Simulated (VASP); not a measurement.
# MgSe (v.bB) (F-43m) in VASP: a series of runs, part 2 of 2

VASP 6.6.1. The steps go on from the part before.

**3. Single point, PBEsol**

The input, INCAR:

```
SYSTEM = MgSe
PREC     = Accurate       ! precision mode
ENCUT    = 600            ! plane-wave cutoff, eV
EDIFF    = 1E-6           ! SCF threshold, eV
ISMEAR   = 0              ! smearing method
SIGMA    = 0.02           ! smearing width, eV
LREAL    = .False.        ! projectors in reciprocal space
LASPH    = .True.         ! aspherical terms in the spheres
NELM     = 120            ! most SCF steps
ALGO     = Normal         ! electronic algorithm
ISIF     = 2              ! what is computed and relaxed
LWAVE    = .False.        ! write WAVECAR
LCHARG   = .False.        ! write CHGCAR
GGA      = PS             ! functional
NBANDS   = 11             ! bands
GGA_COMPAT= .False.
```

The input, KPOINTS:

```
Automatic mesh
0
Gamma
  8 8 8
  0 0 0
```

The input, POSCAR:

```
MgSe
1.0
    0.0000000000      2.9684320555      2.9684320555
    2.9684320555      0.0000000000      2.9684320555
    2.9684320555      2.9684320555      0.0000000000
Mg Se
1 1
Direct
    0.0000000000      0.0000000000      0.0000000000
    0.2500000000      0.2500000000      0.2500000000
```

Potentials or basis: VASP PAW PBE potentials, release 64 (Mg, Se).

Launch:

```
> cat potpaw_PBE.64/Mg/POTCAR potpaw_PBE.64/Se/POTCAR > POTCAR
> mpirun -np 1 vasp_std > vasp.out
```

OUTCAR:

```text
SYSTEM = MgSe
   PREC = Accurate
   ENCUT = 600
   EDIFF = 1E-6
   ISMEAR = 0
   LREAL = .False.
   LASPH = .True.
   NELM = 120
   ISIF = 2
   GGA = PS

 ion  position               nearest neighbor table
   1  0.000  0.000  0.000-   2 2.57   2 2.57   2 2.57   2 2.57
   2  0.250  0.250  0.250-   1 2.57   1 2.57   1 2.57   1 2.57

  LATTYP: Found a face centered cubic cell.
 ALAT       =     5.9368641110

  Lattice vectors:

 A1 = (   0.0000000000,   2.9684320555,   2.9684320555)
 A2 = (   2.9684320555,   0.0000000000,   2.9684320555)
 A3 = (   2.9684320555,   2.9684320555,   0.0000000000)

Analysis of symmetry for initial positions (statically):
=====================================================================
 Subroutine PRICEL returns:
 Original cell was already a primitive cell.

 Routine SETGRP: Setting up the symmetry group for a
 face centered cubic supercell.

 Subroutine GETGRP returns: Found 24 space group operations
 (whereof 24 operations were pure point group operations)
 out of a pool of 48 trial point group operations.

The static configuration has the point symmetry T_d .

Analysis of symmetry for dynamics (positions and initial velocities):
=====================================================================
 Subroutine PRICEL returns:
 Original cell was already a primitive cell.

 Routine SETGRP: Setting up the symmetry group for a
 face centered cubic supercell.

 Subroutine GETGRP returns: Found 24 space group operations
 (whereof 24 operations were pure point group operations)
 out of a pool of 48 trial point group operations.

The dynamic configuration has the point symmetry T_d .

 Subroutine INISYM returns: Found 24 space group operations
 (whereof 24 operations are pure point group operations),
 and found     1 'primitive' translations

----------------------------------------------------------------------------------------

                                     Primitive cell

  volume of cell :      52.3132

  direct lattice vectors                    reciprocal lattice vectors
     0.000000000  2.968432056  2.968432056    -0.168439092  0.168439092  0.168439092
     2.968432056  0.000000000  2.968432056     0.168439092 -0.168439092  0.168439092
     2.968432056  2.968432056  0.000000000     0.168439092  0.168439092 -0.168439092

  length of vectors
     4.197996872  4.197996872  4.197996872     0.291745065  0.291745065  0.291745065

  position of ions in fractional coordinates (direct lattice)
     0.000000000  0.000000000  0.000000000
     0.250000000  0.250000000  0.250000000

  ion indices of the primitive-cell ions
   primitive index   ion index
                 1           1
                 2           2

----------------------------------------------------------------------------------------

 KPOINTS: Automatic mesh

Automatic generation of k-mesh.
 Grid dimensions read from file:
 generate k-points for:    8    8    8

 Generating k-lattice:

  Cartesian coordinates                     Fractional coordinates (reciprocal lattice)
    -0.021054886  0.021054886  0.021054886     0.125000000  0.000000000  0.000000000
     0.021054886 -0.021054886  0.021054886     0.000000000  0.125000000  0.000000000
     0.021054886  0.021054886 -0.021054886     0.000000000  0.000000000  0.125000000

  Length of vectors
     0.036468133  0.036468133  0.036468133

  Shift w.r.t. Gamma in fractional coordinates (k-lattice)
     0.000000000  0.000000000  0.000000000

 Subroutine IBZKPT returns following result:
 ===========================================

 Found     29 irreducible k-points:

 Following reciprocal coordinates:
            Coordinates               Weight
  0.000000  0.000000  0.000000      1.000000
  0.125000  0.000000  0.000000      8.000000
  0.250000  0.000000  0.000000      8.000000
  0.375000  0.000000  0.000000      8.000000
  0.500000  0.000000  0.000000      4.000000
  0.125000  0.125000  0.000000      6.000000
[... 16 lines left out ...]
  0.500000  0.250000  0.125000     48.000000
 -0.375000  0.250000  0.125000     24.000000
 [... further k-points ...]
   k-points           NKPTS =     29   k-points in BZ     NKDIM =     29   number of bands    NBANDS=     11
   number of dos      NEDOS =    301   number of ions     NIONS =      2
   total plane-waves  NPLWV =  46656
   dimension x,y,z NGX =    36 NGY =   36 NGZ =   36
   dimension x,y,z NGXF=    72 NGYF=   72 NGZF=   72
   ions per type =               1   1
   NGX,Y,Z   is equivalent  to a cutoff of  14.26, 14.26, 14.26 a.u.
   NGXF,Y,Z  is equivalent  to a cutoff of  28.51, 28.51, 28.51 a.u.
 SYSTEM =  MgSe
   PREC   = accura    normal or accurate (medium, high low for compatibility)
   ISTART =      0    job   : 0-new  1-cont  2-samecut
   ICHARG =      2    charge: 1-file 2-atom 10-const
   ISPIN  =      1    spin polarized calculation?
   LNONCOLLINEAR =      F non collinear calculations
   LSORBIT =      F    spin-orbit coupling
   LASPH  =      T    aspherical Exc in radial PAW
   ENCUT  =  600.0 eV  44.10 Ry    6.64 a.u.   8.38  8.38  8.38*2*pi/ulx,y,z
   NELM   =    120;   NELMIN=  2; NELMDL= -5     # of ELM steps
   EDIFF  = 0.1E-05   stopping-criterion for ELM
   LREAL  =      F    real-space projection
   EDIFFG = 0.1E-04   stopping-criterion for IOM
   NSW    =      0    number of steps for IOM
   IBRION =     -1    ionic relax: 0-MD 1-quasi-New 2-CG
   NFREE  =      0    steps in history (QN), initial steepest desc. (CG)
   ISIF   =      2    stress and relaxation
   ISYM   =      2    0-nonsym 1-usesym 2-fastsym
   POTIM  = 0.5000    time-step for ionic-motion
   TEBEG  =    0.0;   TEEND  =   0.0 temperature during run
   PSTRESS=    0.0 pullay stress
   NELECT =       8.0000    total number of electrons
   NUPDOWN=      -1.0000    fix difference up-down
   EMIN   =  10.00;   EMAX   =-10.00  energy-range for DOS
   EFERMI =   0.00;   METHOD = LEGACY
   ISMEAR =     0;   SIGMA  =   0.02  broadening in eV -4-tet -1-fermi 0-gaus
   EFERMI_NEDOS =   21; number of points for ismear=-14 and -15
   IALGO  =     38    algorithm
   IMIX   =      4    mixing-type and parameters
     AMIX     =   0.40;   BMIX     =  1.00
     AMIX_MAG =   1.60;   BMIX_MAG =  1.00
  volume/ion in A,a.u.               =      26.16       176.51
  Fermi-wavevector in a.u.,A,eV,Ry     =   0.875456  1.654372 10.427824  0.766423
  Thomas-Fermi vector in A             =   1.995129
   LORBIT       =      0    0 simple, 1 ext, 2 COOP (PROOUT), +10 PAW based schemes
   GGA     = PS    functional components
   LHFCALC =     F    Hartree Fock is set to
   AEXX    =    0.0000 exact exchange contribution
   IVDW    =     0    specifies the selected vdW correction
   LEPSILON=     F    determine dielectric tensor
   LRPA    =     F    only Hartree local field effects (RPA)
 non-spin polarized calculation
 Gauss-broadening in eV      SIGMA  =   0.02
  energy-cutoff  :      600.00
  volume of cell :       52.31
 maximum number of plane-waves:      1807
 NGX is ok and might be reduce to    36
   NGX = 17   NGY = 17   NGZ = 17

 number of electron       8.0000000 magnetization

 Free energy of the ion-electron system (eV)
  ---------------------------------------------------
  ext. energy  EPLUGINS =         0.00000000
  ---------------------------------------------------
  free energy    TOTEN  =        -8.00604603 eV

  energy without entropy =       -8.00604603  energy(sigma->0) =       -8.00604603

 E-fermi :   0.7133     XC(G=0):  -8.3733

 val. band max:        0.6099504307   @ k =   0.0000   0.0000   0.0000
 cond. band min:       3.1324201959   @ k =   0.0000   0.0000   0.0000
 fundamental gap:      2.5224697652
 Fermi energy:         0.7132784116

 k-point     1 :       0.0000    0.0000    0.0000
  band No.  band energies     occupation
      1     -11.0303      2.00000
      2       0.6100      2.00000
      3       0.6100      2.00000
      4       0.6100      2.00000
      5       3.1324      0.00000
      6       7.6793      0.00000
      7       7.6793      0.00000
      8       7.6793      0.00000
      9      10.8690      0.00000
     10      10.8690      0.00000
     11      12.1808      0.00000
[... 309 lines left out ...]
 k-point    24 :      -0.3750    0.2500    0.1250
  band No.  band energies     occupation
      1     -10.3695      2.00000
      2      -2.3166      2.00000
      3      -0.8066      2.00000
      4      -0.1093      2.00000
      5       5.9561      0.00000
      6       6.3334      0.00000
      7       8.6522      0.00000
      8       8.8735      0.00000
      9      10.8105      0.00000
     10      12.4274      0.00000
     11      14.0034      0.00000

 [... further k-points ...]

------------------------ aborting loop because EDIFF is reached ----------------------------------------

  FORCE on cell =-STRESS in cart. coord.  units (eV):
  Direction    XX          YY          ZZ          XY          YZ          ZX
  --------------------------------------------------------------------------------------
  -------------------------------------------------------------------------------------
  Total        0.0009337      0.0009337      0.0009337     -0.0000000      0.0000000      0.0000000
  in kB        0.0285968      0.0285968      0.0285968     -0.0000000      0.0000000      0.0000000
  external PRESSURE =       0.0285968 kB  Pullay stress =       0.0000000 kB

 VOLUME and BASIS-vectors are now :
 -----------------------------------------------------------------------------
  energy-cutoff  :      600.00
  volume of cell :       52.31
      direct lattice vectors                 reciprocal lattice vectors
     0.000000000  2.968432056  2.968432056    -0.168439092  0.168439092  0.168439092
     2.968432056  0.000000000  2.968432056     0.168439092 -0.168439092  0.168439092
     2.968432056  2.968432056  0.000000000     0.168439092  0.168439092 -0.168439092

 POSITION                                       TOTAL-FORCE (eV/Angst)
 -----------------------------------------------------------------------------------
      0.00000      0.00000      0.00000        -0.000000     -0.000000     -0.000000
      1.48422      1.48422      1.48422         0.000000      0.000000      0.000000
 -----------------------------------------------------------------------------------
    total drift:                                0.000000      0.000000      0.000000

  FREE ENERGIE OF THE ION-ELECTRON SYSTEM (eV)
  ---------------------------------------------------
  free  energy   TOTEN  =        -8.0060460274 eV

  energy  without entropy=       -8.0060460274  energy(sigma->0) =       -8.00604603
```

It took 19 s on 1 thread of Intel Xeon Platinum 8488C (Sapphire Rapids), shared host; peak memory 0.21 GiB.

What came out:

```
Free energy            : -8.0060 eV
Pressure               : 0.0 GPa
Band gap on the k mesh : 2.52 eV, direct
```

Levels at points of the mesh, in eV from the valence-band top:
```
           k point  band 2  band 3  band 4  band 5  band 6  band 7
(0.00, 0.00, 0.00)    0.00    0.00    0.00    2.52    7.07    7.07
(0.50, 0.00, 0.00)   -3.26   -0.37   -0.37    4.15    6.86    6.86
(0.50, 0.50, 0.00)   -2.98   -1.13   -1.13    3.28    4.82   10.64
```

Caveat: the PAW data sets were made with another functional, which shifts forces and pressure a little. As with any semilocal functional, this PBEsol gap is likely too small.
